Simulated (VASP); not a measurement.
# Si3N4 (P31c) in VASP: electric field gradients with PBE

Aim: the electric field gradients of Si3N4 with PBE.

All numbers are computed with VASP 6.6.1; they aren't measurements. Logs are shortened: lines on timing, memory, paths and dates and some standing lists are left out, and cuts for length are marked.

## (1) The cell of the first run

It takes space group P31c (No. 159, trigonal). The conventional cell has a = 7.752 Å, b = 7.752 Å, c = 5.620 Å, α = 90.00°, β = 90.00°, γ = 120.00°. Within 2.3 Å of Si (site symmetry 1) lie 4 N at 1.70 to 1.76 Å. Si (site symmetry 1) has 4 N at 1.69 to 1.76 Å within 2.2 Å. N (site symmetry 3) has 3 Si at 1.76 Å within 2.3 Å. N (site symmetry 3) has 3 Si at 1.73 Å within 2.3 Å. N (site symmetry 1) has 3 Si at 1.70 to 1.76 Å within 2.3 Å. N (site symmetry 1) has 3 Si at 1.69 to 1.76 Å within 2.2 Å.

## (2) Electric field gradients, PBE

INCAR reads:

```
SYSTEM = Si3N4
  PREC = Accurate
  ENCUT = 520
  EDIFF = 1E-8
  ISMEAR = -1
  SIGMA = 0.02
  LREAL = Auto
  LASPH = .True.
  NELM = 100
  ALGO = Normal
  ISIF = 2
  LWAVE = .False.
  LCHARG = .False.
  GGA = PE
  LEFG = .True.
  NBANDS = 84
```

KPOINTS reads:

```
regular mesh
0
Gamma
  4 4 5
  0 0 0
```

POSCAR reads:

```
Si3N4
1.0
    7.7523000000      0.0000000000      0.0000000000
   -3.8761500000      6.7136887378      0.0000000000
    0.0000000000      0.0000000000      5.6198000000
Si N
12 16
Direct
    0.0821000000      0.5089000000      0.6828000000
    0.4911000000      0.5732000000      0.6828000000
    0.4268000000      0.9179000000      0.6828000000
    0.5089000000      0.0821000000      0.1828000000
    0.5732000000      0.4911000000      0.1828000000
    0.9179000000      0.4268000000      0.1828000000
    0.2563000000      0.1712000000      0.4726000000
    0.8288000000      0.0851000000      0.4726000000
    0.9149000000      0.7437000000      0.4726000000
    0.1712000000      0.2563000000      0.9726000000
    0.0851000000      0.8288000000      0.9726000000
    0.7437000000      0.9149000000      0.9726000000
    0.0000000000      0.0000000000      0.5000000000
    0.0000000000      0.0000000000      0.0000000000
    0.3333333333      0.6666666667      0.6351000000
    0.6666666667      0.3333333333      0.1351000000
    0.6533000000      0.6109000000      0.4592000000
    0.3891000000      0.0424000000      0.4592000000
    0.9576000000      0.3467000000      0.4592000000
    0.6109000000      0.6533000000      0.9592000000
    0.0424000000      0.3891000000      0.9592000000
    0.3467000000      0.9576000000      0.9592000000
    0.3169000000      0.3198000000      0.7288000000
    0.6802000000      0.9971000000      0.7288000000
    0.0029000000      0.6831000000      0.7288000000
    0.3198000000      0.3169000000      0.2288000000
    0.9971000000      0.6802000000      0.2288000000
    0.6831000000      0.0029000000      0.2288000000
```

Potentials or basis: VASP PAW PBE potentials, release 64 (Si, N).

Started as:

```sh
$ cat potpaw_PBE.64/Si/POTCAR potpaw_PBE.64/N/POTCAR > POTCAR
$ mpirun -np 1 vasp_std > vasp.out
```

OUTCAR:

```text
SYSTEM = Si3N4
   PREC = Accurate
   ENCUT = 520
   EDIFF = 1E-8
   ISMEAR = -1
   LREAL = Auto
   LASPH = .True.
   NELM = 100
   ISIF = 2
   GGA = PE

 ion  position               nearest neighbor table
   1  0.082  0.509  0.683-  19 1.70  15 1.73  21 1.76  25 1.76  10 2.88   2 2.95   3 2.95  11 2.96
                             9 2.96   6 3.02   6 3.02   8 3.10
   2  0.491  0.573  0.683-  17 1.70  15 1.73  20 1.76  23 1.76  12 2.88   1 2.95   3 2.95  10 2.96
                             7 2.96   5 3.02   5 3.02   9 3.10
   3  0.427  0.918  0.683-  18 1.70  15 1.73  22 1.76  24 1.76  11 2.88   2 2.95   1 2.95  12 2.96
                             8 2.96   4 3.02   4 3.02   7 3.10
   4  0.509  0.082  0.183-  22 1.70  16 1.73  18 1.76  28 1.76   7 2.88   6 2.95   5 2.95   8 2.96
                            12 2.96   3 3.02   3 3.02  11 3.10
   5  0.573  0.491  0.183-  20 1.70  16 1.73  17 1.76  26 1.76   9 2.88   6 2.95   4 2.95   7 2.96
                            10 2.96   2 3.02   2 3.02  12 3.10
   6  0.918  0.427  0.183-  21 1.70  16 1.73  19 1.76  27 1.76   8 2.88   5 2.95   4 2.95   9 2.96
                            11 2.96   1 3.02   1 3.02  10 3.10
   7  0.256  0.171  0.473-  26 1.69  23 1.75  18 1.76  13 1.76   4 2.88   5 2.96   2 2.96  10 3.03
                            10 3.03   8 3.04   9 3.04   3 3.10
   8  0.829  0.085  0.473-  28 1.69  24 1.75  19 1.76  13 1.76   6 2.88   4 2.96   3 2.96  12 3.03
                            12 3.03   7 3.04   9 3.04   1 3.10
   9  0.915  0.744  0.473-  27 1.69  25 1.75  17 1.76  13 1.76   5 2.88   6 2.96   1 2.96  11 3.03
[... 9 lines left out ...]
  15  0.333  0.667  0.635-   3 1.73   1 1.73   2 1.73
  16  0.667  0.333  0.135-   6 1.73   4 1.73   5 1.73
  17  0.653  0.611  0.459-   2 1.70   5 1.76   9 1.76
  18  0.389  0.042  0.459-   3 1.70   4 1.76   7 1.76
[... 8 lines left out ...]
  27  0.997  0.680  0.229-   9 1.69  11 1.75   6 1.76
  28  0.683  0.003  0.229-   8 1.69  12 1.75   4 1.76

  LATTYP: Found a hexagonal cell.
 ALAT       =     7.7523000000
 C/A-ratio  =     0.7249203462

  Lattice vectors:

 A1 = (   7.7523000000,   0.0000000000,   0.0000000000)
 A2 = (  -3.8761500000,   6.7136887378,   0.0000000000)
 A3 = (   0.0000000000,   0.0000000000,   5.6198000000)

Analysis of symmetry for initial positions (statically):
=====================================================================
 Subroutine PRICEL returns:
 Original cell was already a primitive cell.

 Routine SETGRP: Setting up the symmetry group for a
 hexagonal supercell.

 Subroutine GETGRP returns: Found  6 space group operations
 (whereof  3 operations were pure point group operations)
 out of a pool of 24 trial point group operations.

The static configuration has the point symmetry C_3 .
 The point group associated with its full space group is C_3v.

Analysis of symmetry for dynamics (positions and initial velocities):
=====================================================================
 Subroutine PRICEL returns:
 Original cell was already a primitive cell.

 Routine SETGRP: Setting up the symmetry group for a
 hexagonal supercell.

 Subroutine GETGRP returns: Found  6 space group operations
 (whereof  3 operations were pure point group operations)
 out of a pool of 24 trial point group operations.

The dynamic configuration has the point symmetry C_3 .
 The point group associated with its full space group is C_3v.

 Subroutine INISYM returns: Found  6 space group operations
 (whereof  3 operations are pure point group operations),
 and found     1 'primitive' translations

----------------------------------------------------------------------------------------

                                     Primitive cell

  volume of cell :     292.4911

  direct lattice vectors                    reciprocal lattice vectors
     7.752300000  0.000000000  0.000000000     0.128993976  0.074474707  0.000000000
    -3.876150000  6.713688738  0.000000000     0.000000000  0.148949414  0.000000000
     0.000000000  0.000000000  5.619800000     0.000000000  0.000000000  0.177942276

  length of vectors
     7.752300000  7.752300000  5.619800000     0.148949414  0.148949414  0.177942276

  position of ions in fractional coordinates (direct lattice)
     0.082100000  0.508900000  0.682800000
     0.491100000  0.573200000  0.682800000
     0.426800000  0.917900000  0.682800000
[... 109 lines left out ...]
   ISTART =      0    job   : 0-new  1-cont  2-samecut
   ICHARG =      2    charge: 1-file 2-atom 10-const
   ISPIN  =      1    spin polarized calculation?
   LNONCOLLINEAR =      F non collinear calculations
   LSORBIT =      F    spin-orbit coupling
   LASPH  =      T    aspherical Exc in radial PAW
   ENCUT  =  520.0 eV  38.22 Ry    6.18 a.u.  14.41 14.41 10.45*2*pi/ulx,y,z
   NELM   =    100;   NELMIN=  2; NELMDL= -5     # of ELM steps
   EDIFF  = 0.1E-07   stopping-criterion for ELM
   LREAL  =      T    real-space projection
   EDIFFG = 0.1E-06   stopping-criterion for IOM
   NSW    =      0    number of steps for IOM
   IBRION =     -1    ionic relax: 0-MD 1-quasi-New 2-CG
   NFREE  =      0    steps in history (QN), initial steepest desc. (CG)
   ISIF   =      2    stress and relaxation
   ISYM   =      2    0-nonsym 1-usesym 2-fastsym
   POTIM  = 0.5000    time-step for ionic-motion
   TEBEG  =    0.0;   TEEND  =   0.0 temperature during run
   PSTRESS=    0.0 pullay stress
   NELECT =     128.0000    total number of electrons
   NUPDOWN=      -1.0000    fix difference up-down
   EMIN   =  10.00;   EMAX   =-10.00  energy-range for DOS
   EFERMI =   0.00;   METHOD = LEGACY
   ISMEAR =    -1;   SIGMA  =   0.02  broadening in eV -4-tet -1-fermi 0-gaus
   EFERMI_NEDOS =   21; number of points for ismear=-14 and -15
   IALGO  =     38    algorithm
   IMIX   =      4    mixing-type and parameters
     AMIX     =   0.40;   BMIX     =  1.00
     AMIX_MAG =   1.60;   BMIX_MAG =  1.00
  volume/ion in A,a.u.               =      10.45        70.49
  Fermi-wavevector in a.u.,A,eV,Ry     =   1.242913  2.348764 21.018714  1.544832
  Thomas-Fermi vector in A             =   2.377246
   LORBIT       =      0    0 simple, 1 ext, 2 COOP (PROOUT), +10 PAW based schemes
   GGA     = PE    functional components
   LHFCALC =     F    Hartree Fock is set to
   AEXX    =    0.0000 exact exchange contribution
   IVDW    =     0    specifies the selected vdW correction
   LEPSILON=     F    determine dielectric tensor
   LRPA    =     F    only Hartree local field effects (RPA)
 non-spin polarized calculation
  energy-cutoff  :      520.00
  volume of cell :      292.49
 maximum number of plane-waves:      7894
 NGX is ok and might be reduce to    60
   NGX = 29   NGY = 29   NGZ = 21

 number of electron     127.9999998 magnetization

 Free energy of the ion-electron system (eV)
  ---------------------------------------------------
  ext. energy  EPLUGINS =         0.00000000
  ---------------------------------------------------
  free energy    TOTEN  =      -228.42051903 eV

  energy without entropy =     -228.42051903  energy(sigma->0) =     -228.42051903

 E-fermi :   7.2682     XC(G=0): -10.7794

 val. band max:        6.7759079295   @ k =   0.5000   0.0000   0.0000
 cond. band min:      11.2115691161   @ k =   0.0000   0.0000   0.0000
 fundamental gap:      4.4356611866
 Fermi energy:         7.2681839910

 k-point     1 :       0.0000    0.0000    0.0000
  band No.  band energies     occupation
      1     -11.5931      2.00000
      2     -10.0755      2.00000
      3     -10.0755      2.00000
      4      -9.6123      2.00000
      5      -9.6123      2.00000
      6      -9.5462      2.00000
[... 1095 lines left out ...]
     75      13.3949      0.00000
     76      13.6343      0.00000
 [bands above 76 left out]

------------------------ aborting loop because EDIFF is reached ----------------------------------------

  FORCE on cell =-STRESS in cart. coord.  units (eV):
  Direction    XX          YY          ZZ          XY          YZ          ZX
  --------------------------------------------------------------------------------------
  -------------------------------------------------------------------------------------
  Total        7.7090761      7.7090761     14.4284787      0.0000000     -0.0000000      0.0000000
  in kB       42.2279773     42.2279773     79.0348242      0.0000000     -0.0000000      0.0000000
  external PRESSURE =      54.4969263 kB  Pullay stress =       0.0000000 kB

 VOLUME and BASIS-vectors are now :
 -----------------------------------------------------------------------------
  energy-cutoff  :      520.00
  volume of cell :      292.49
      direct lattice vectors                 reciprocal lattice vectors
     7.752300000  0.000000000  0.000000000     0.128993976  0.074474707  0.000000000
    -3.876150000  6.713688738  0.000000000     0.000000000  0.148949414  0.000000000
     0.000000000  0.000000000  5.619800000     0.000000000  0.000000000  0.177942276

 POSITION                                       TOTAL-FORCE (eV/Angst)
 -----------------------------------------------------------------------------------
     -1.33611      3.41660      3.83720        -0.175364      0.632919      0.823569
      1.58535      3.84829      3.83720        -0.460442     -0.468329      0.823569
     -0.24924      6.16249      3.83720         0.635806     -0.164590      0.823569
      3.62691      0.55119      1.02730         0.635806      0.164590      0.823569
      2.54004      3.29709      1.02730        -0.175364     -0.632919      0.823569
      5.46150      2.86540      1.02730        -0.460442      0.468329      0.823569
[... 20 lines left out ...]
      5.09326      4.56665      1.28581         0.645908     -0.231009     -1.374852
      5.28436      0.01947      1.28581        -0.523014     -0.443868     -1.374852
 -----------------------------------------------------------------------------------
    total drift:                                0.000001      0.000002     -0.010511

  FREE ENERGIE OF THE ION-ELECTRON SYSTEM (eV)
  ---------------------------------------------------
  free  energy   TOTEN  =      -228.4205190323 eV

  energy  without entropy=     -228.4205190323  energy(sigma->0) =     -228.42051903

 Electric field gradients (V/A^2)
---------------------------------------------------------------------
 ion       V_xx      V_yy      V_zz      V_xy      V_xz      V_yz
---------------------------------------------------------------------
   1      10.323    -6.562    -3.761   -18.901    -0.028   -14.551
   2     -18.710    22.470    -3.761     2.139    12.616     7.251
   3      14.028   -10.267    -3.761    16.762   -12.588     7.300
   4      14.028   -10.267    -3.761   -16.762   -12.588    -7.300
   5      10.323    -6.562    -3.761    18.901    -0.028    14.551
   6     -18.710    22.470    -3.761    -2.139    12.616    -7.251
[... 20 lines left out ...]
  27     -25.084    12.280    12.803   -13.674   -21.499    -6.344
  28      14.781   -27.584    12.803    -9.343     5.256    21.791
---------------------------------------------------------------------

 Electric field gradients after diagonalization (V/A^2)
 (convention: |V_zz| > |V_xx| > |V_yy|)
----------------------------------------------------------------------
 ion       V_xx      V_yy      V_zz     asymmetry (V_yy - V_xx)/ V_zz
----------------------------------------------------------------------
   1      25.036     0.928   -25.964       0.929
   2      25.036     0.928   -25.963       0.929
   3      25.036     0.928   -25.963       0.929
   4      25.036     0.928   -25.964       0.929
   5      25.036     0.928   -25.963       0.929
   6      25.036     0.928   -25.963       0.929
[... 20 lines left out ...]
  27      22.518    16.689   -39.207       0.149
  28      22.518    16.690   -39.208       0.149
----------------------------------------------------------------------

           NMR quadrupolar parameters

 Cq : quadrupolar parameter    Cq=e*Q*V_zz/h
 eta: asymmetry parameters     (V_yy - V_xx)/ V_zz
 Q  : nuclear electric quadrupole moment in mb (millibarn)
----------------------------------------------------------------------
 ion       Cq(MHz)       eta       Q (mb)
----------------------------------------------------------------------
   1      -0.063       0.929       1.000
   2      -0.063       0.929       1.000
   3      -0.063       0.929       1.000
   4      -0.063       0.929       1.000
   5      -0.063       0.929       1.000
   6      -0.063       0.929       1.000
[... 20 lines left out ...]
  27      -0.095       0.149       1.000
  28      -0.095       0.149       1.000
----------------------------------------------------------------------
```

Wall time 16 min (1 thread of Intel Xeon Platinum 8259CL at 2.50GHz (Skylake/Cascade Lake), shared host); peak memory 0.48 GiB.

What came out:

```
Free energy            : -228.4205 eV
Pressure               : 5.4 GPa
Largest force          : 2.009 eV/Å
Band gap on the k mesh : 4.44 eV, indirect (least direct gap 4.47 eV)
```

Forces on the atoms (eV/Å):
```
Si  -0.175  0.633  0.824
Si  -0.460 -0.468  0.824
Si   0.636 -0.165  0.824
Si   0.636  0.165  0.824
Si  -0.175 -0.633  0.824
Si  -0.460  0.468  0.824
Si  -0.456 -1.090  1.624
Si   1.172  0.150  1.624
Si  -0.716  0.940  1.624
Si  -0.716 -0.940  1.624
Si  -0.456  1.090  1.624
Si   1.172 -0.150  1.624
N    0.000  0.000 -0.867
N    0.000  0.000 -0.867
N    0.000  0.000 -0.325
N    0.000  0.000 -0.325
N    0.941  0.290 -0.676
N   -0.722  0.670 -0.676
N   -0.219 -0.960 -0.676
N   -0.219  0.960 -0.676
N    0.941 -0.290 -0.676
N   -0.722 -0.670 -0.676
N    0.646  0.231 -1.375
N   -0.523  0.444 -1.375
N   -0.123 -0.675 -1.375
N   -0.123  0.675 -1.375
N    0.646 -0.231 -1.375
N   -0.523 -0.444 -1.375
```

Levels at points of the mesh, in eV from the valence-band top:
| k point | band 62 | band 63 | band 64 | band 65 | band 66 | band 67 |
| --- | --- | --- | --- | --- | --- | --- |
| (0.00, 0.00, 0.00) | -1.05 | -0.67 | -0.04 | 4.44 | 4.44 | 4.74 |
| (0.50, 0.00, 0.00) | -1.01 | -0.86 | 0.00 | 4.80 | 4.91 | 5.06 |

Electric field gradients, principal values (V/Å²):
| atom | least | middle | greatest (by size) |
| --- | --- | --- | --- |
| 1 Si | 0.928 | 25.036 | -25.964 |
| 2 Si | 0.928 | 25.036 | -25.963 |
| 3 Si | 0.928 | 25.036 | -25.963 |
| 4 Si | 0.928 | 25.036 | -25.964 |
| 5 Si | 0.928 | 25.036 | -25.963 |
| 6 Si | 0.928 | 25.036 | -25.963 |
| 7 Si | 6.405 | 12.626 | -19.032 |
| 8 Si | 6.406 | 12.626 | -19.032 |
| 9 Si | 6.405 | 12.626 | -19.032 |
| 10 Si | 6.405 | 12.626 | -19.032 |
| 11 Si | 6.406 | 12.626 | -19.032 |
| 12 Si | 6.405 | 12.626 | -19.032 |
| 13 N | 27.353 | 27.353 | -54.706 |
| 14 N | 27.353 | 27.353 | -54.706 |
| 15 N | 17.860 | 17.861 | -35.720 |
| 16 N | 17.860 | 17.861 | -35.720 |
| 17 N | 17.839 | 23.387 | -41.226 |
| 18 N | 17.839 | 23.388 | -41.227 |
| 19 N | 17.839 | 23.387 | -41.226 |
| 20 N | 17.839 | 23.387 | -41.226 |
| 21 N | 17.839 | 23.388 | -41.227 |
| 22 N | 17.839 | 23.387 | -41.226 |
| 23 N | 16.689 | 22.518 | -39.207 |
| 24 N | 16.689 | 22.518 | -39.207 |
| 25 N | 16.690 | 22.518 | -39.208 |
| 26 N | 16.689 | 22.518 | -39.207 |
| 27 N | 16.689 | 22.518 | -39.207 |
| 28 N | 16.690 | 22.518 | -39.208 |

Caveat: without QUAD_EFG the Cq values of the log hold for a quadrupole moment of 1 mb, not for the nuclei; forces of over 1 eV/Å act on the atoms, so gaps and moduli don't describe the material at rest.
